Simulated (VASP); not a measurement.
# CuF (P6_3/mmc) in VASP: single point with LDA

Aim: the single point of CuF with LDA.

Everything below comes from runs of VASP 6.6.1. Logs are shortened: lines on timing, memory, paths and dates and some standing lists are left out, and cuts for length are marked.

## (1) The cell of the first run

It takes space group P6_3/mmc (No. 194, hexagonal). Conventional cell: a = 3.509 Å, b = 3.509 Å, c = 5.083 Å, α = 90.00°, β = 90.00°, γ = 120.00°. Within 2.7 Å of Cu (site symmetry -6m2) lie 5 F at 2.03 to 2.54 Å. F (site symmetry -6m2) has 5 Cu at 2.03 to 2.54 Å within 2.7 Å.

## (2) Single point, LDA

INCAR

```
PREC = Accurate
ENCUT = 600
EDIFF = 1E-6
ISMEAR = -1
SIGMA = 0.02
LREAL = F
LASPH = T
NELM = 120
ALGO = Normal
ISIF = 2
LWAVE = F
LCHARG = T
LELF = T
LVHAR = T
NBANDS = 26
GGA_COMPAT = F
```

KPOINTS

```
Automatic mesh
0
Gamma
  6 6 4
```

POSCAR

```
CuF
1.0
    3.5086571495      0.0000000000      0.0000000000
   -1.7543285748      3.0385862246      0.0000000000
    0.0000000000      0.0000000000      5.0825198930
Cu F
2 2
Direct
    0.3333333333      0.6666666667      0.2500000000
    0.6666666667      0.3333333333      0.7500000000
    0.6666666667      0.3333333333      0.2500000000
    0.3333333333      0.6666666667      0.7500000000
```

Potentials or basis: VASP PAW LDA potentials, release 64 (Cu, F).

The run is started by

```bash
cat potpaw_LDA.64/Cu/POTCAR potpaw_LDA.64/F/POTCAR > POTCAR
mpirun -np 1 vasp_std > vasp.out
```

OUTCAR:

```text
PREC = Accurate
   ENCUT = 600
   EDIFF = 1E-6
   ISMEAR = -1
   LREAL = F
   LASPH = T
   NELM = 120
   ISIF = 2

 ion  position               nearest neighbor table
   1  0.333  0.667  0.250-   3 2.03   3 2.03   3 2.03
   2  0.667  0.333  0.750-   4 2.03   4 2.03   4 2.03
   3  0.667  0.333  0.250-   1 2.03   1 2.03   1 2.03
   4  0.333  0.667  0.750-   2 2.03   2 2.03   2 2.03

  LATTYP: Found a hexagonal cell.
 ALAT       =     3.5086571495
 C/A-ratio  =     1.4485655556

  Lattice vectors:

 A1 = (   3.5086571495,   0.0000000000,   0.0000000000)
 A2 = (  -1.7543285748,   3.0385862246,   0.0000000000)
 A3 = (   0.0000000000,   0.0000000000,   5.0825198930)

Analysis of symmetry for initial positions (statically):
=====================================================================
 Subroutine PRICEL returns:
 Original cell was already a primitive cell.

 Routine SETGRP: Setting up the symmetry group for a
 hexagonal supercell.

 Subroutine GETGRP returns: Found 24 space group operations
 (whereof 12 operations were pure point group operations)
 out of a pool of 24 trial point group operations.

The static configuration has the point symmetry D_3d.
 The point group associated with its full space group is D_6h.

Analysis of symmetry for dynamics (positions and initial velocities):
=====================================================================
 Subroutine PRICEL returns:
 Original cell was already a primitive cell.

 Routine SETGRP: Setting up the symmetry group for a
 hexagonal supercell.

 Subroutine GETGRP returns: Found 24 space group operations
 (whereof 12 operations were pure point group operations)
 out of a pool of 24 trial point group operations.

The dynamic configuration has the point symmetry D_3d.
 The point group associated with its full space group is D_6h.

 Subroutine INISYM returns: Found 24 space group operations
 (whereof 12 operations are pure point group operations),
 and found     1 'primitive' translations

----------------------------------------------------------------------------------------

                                     Primitive cell

  volume of cell :      54.1866

  direct lattice vectors                    reciprocal lattice vectors
     3.508657149  0.000000000  0.000000000     0.285009323  0.164550210  0.000000000
[... 76 lines left out ...]
 SYSTEM =  unknown system
   PREC   = accura    normal or accurate (medium, high low for compatibility)
   ISTART =      0    job   : 0-new  1-cont  2-samecut
   ICHARG =      2    charge: 1-file 2-atom 10-const
   ISPIN  =      1    spin polarized calculation?
   LNONCOLLINEAR =      F non collinear calculations
   LSORBIT =      F    spin-orbit coupling
   LASPH  =      T    aspherical Exc in radial PAW
   ENCUT  =  600.0 eV  44.10 Ry    6.64 a.u.   7.01  7.01 10.15*2*pi/ulx,y,z
   NELM   =    120;   NELMIN=  2; NELMDL= -5     # of ELM steps
   EDIFF  = 0.1E-05   stopping-criterion for ELM
   LREAL  =      F    real-space projection
[... 7 lines left out ...]
   TEBEG  =    0.0;   TEEND  =   0.0 temperature during run
   PSTRESS=    0.0 pullay stress
   NELECT =      36.0000    total number of electrons
   NUPDOWN=      -1.0000    fix difference up-down
   EMIN   =  10.00;   EMAX   =-10.00  energy-range for DOS
   EFERMI =   0.00;   METHOD = LEGACY
   ISMEAR =    -1;   SIGMA  =   0.02  broadening in eV -4-tet -1-fermi 0-gaus
   EFERMI_NEDOS =   21; number of points for ismear=-14 and -15
   IALGO  =     38    algorithm
   IMIX   =      4    mixing-type and parameters
     AMIX     =   0.40;   BMIX     =  1.00
     AMIX_MAG =   1.60;   BMIX_MAG =  1.00
  volume/ion in A,a.u.               =      13.55        91.42
  Fermi-wavevector in a.u.,A,eV,Ry     =   1.428494  2.699463 27.763988  2.040596
  Thomas-Fermi vector in A             =   2.548550
   LORBIT       =      0    0 simple, 1 ext, 2 COOP (PROOUT), +10 PAW based schemes
   GGA     = CA    functional components
   LHFCALC =     F    Hartree Fock is set to
   AEXX    =    0.0000 exact exchange contribution
   IVDW    =     0    specifies the selected vdW correction
   LEPSILON=     F    determine dielectric tensor
   LRPA    =     F    only Hartree local field effects (RPA)
 non-spin polarized calculation
  energy-cutoff  :      600.00
  volume of cell :       54.19
 maximum number of plane-waves:      1824
 NGX is ok and might be reduce to    28

 number of electron      35.9999971 magnetization

 Free energy of the ion-electron system (eV)
  ---------------------------------------------------
  ext. energy  EPLUGINS =         0.00000000
  ---------------------------------------------------
  free energy    TOTEN  =       -16.91247440 eV

  energy without entropy =      -16.90807498  energy(sigma->0) =      -16.91027469

 E-fermi :   2.8486     XC(G=0): -10.6435

 val. band max:        2.8484779680   @ k =   0.0000   0.0000   0.5000
 cond. band min:       2.8562790583   @ k =   0.0000   0.0000   0.2500
 fundamental gap:      0.0078010903
 Fermi energy:         2.8486488044

 k-point     1 :       0.0000    0.0000    0.0000
  band No.  band energies     occupation
      1     -21.4555      2.00000
      2     -21.2053      2.00000
      3      -4.1051      2.00000
      4      -3.9261      2.00000
      5      -3.9261      2.00000
      6      -3.7289      2.00000
[... 598 lines left out ...]
     25      16.3047      0.00000
     26      16.3047      0.00000

------------------------ aborting loop because EDIFF is reached ----------------------------------------

  FORCE on cell =-STRESS in cart. coord.  units (eV):
  Direction    XX          YY          ZZ          XY          YZ          ZX
  --------------------------------------------------------------------------------------
  -------------------------------------------------------------------------------------
  Total       -2.0458665     -2.0458665     -1.2990528      0.0000000      0.0000000     -0.0000000
  in kB      -60.4917687    -60.4917687    -38.4101334      0.0000000      0.0000000     -0.0000000
  external PRESSURE =     -53.1312236 kB  Pullay stress =       0.0000000 kB

 VOLUME and BASIS-vectors are now :
 -----------------------------------------------------------------------------
  energy-cutoff  :      600.00
  volume of cell :       54.19
      direct lattice vectors                 reciprocal lattice vectors
     3.508657149  0.000000000  0.000000000     0.285009323  0.164550210  0.000000000
    -1.754328575  3.038586225  0.000000000     0.000000000  0.329100419  0.000000000
     0.000000000  0.000000000  5.082519893     0.000000000  0.000000000  0.196752796

 POSITION                                       TOTAL-FORCE (eV/Angst)
 -----------------------------------------------------------------------------------
     -0.00000      2.02572      1.27063        -0.000000     -0.000000      0.000000
      1.75433      1.01286      3.81189        -0.000000      0.000000      0.000000
      1.75433      1.01286      1.27063         0.000000      0.000000      0.000000
     -0.00000      2.02572      3.81189        -0.000000     -0.000000      0.000000
 -----------------------------------------------------------------------------------
    total drift:                               -0.000000      0.000000     -0.000000

  FREE ENERGIE OF THE ION-ELECTRON SYSTEM (eV)
  ---------------------------------------------------
  free  energy   TOTEN  =       -16.9124744022 eV

  energy  without entropy=      -16.9080749776  energy(sigma->0) =      -16.91027469
```

stdout:

```text
POSCAR found type information on POSCAR CuF
 POSCAR found :  2 types and       4 ions
 scaLAPACK will be used
 LDA part: xc-table for (Slater(with rela. corr.)+CA(PZ))
 , standard interpolation
 POSCAR, INCAR and KPOINTS ok, starting setup
 FFT: planning ... GRIDC
 FFT: planning ... GRID_SOFT
 FFT: planning ... GRID
 WAVECAR not read
 entering main loop
```

It took 53 s on 1 thread of Intel Xeon 8481C, shared host; peak memory 0.16 GiB.

Results:

```
Free energy            : -16.9125 eV
Pressure               : -5.3 GPa
Band gap on the k mesh : zero (bands 18 and 19 overlap by 0.04 eV)
```

Stress tensor (GPa, compression positive):
```
-6.05  0.00  0.00
 0.00 -6.05  0.00
 0.00  0.00 -3.84
```

Levels at points of the mesh, in eV from the Fermi level:
| k point | band 16 | band 17 | band 18 | band 19 | band 20 | band 21 |
| --- | --- | --- | --- | --- | --- | --- |
| (0.00, 0.00, 0.00) | -0.01 | -0.01 | 0.01 | 0.01 | 3.62 | 5.09 |
| (0.50, 0.00, 0.00) | -0.70 | -0.68 | -0.57 | 3.17 | 4.03 | 6.50 |
| (0.00, 0.00, 0.50) | 0.00 | 0.00 | 0.00 | 0.57 | 0.57 | 9.28 |
| (0.50, 0.00, 0.50) | -0.62 | -0.53 | -0.53 | 4.00 | 4.00 | 5.15 |

Caveat: the cell stands under tension; semilocal functionals underestimate gaps, and a narrow one can read as zero.
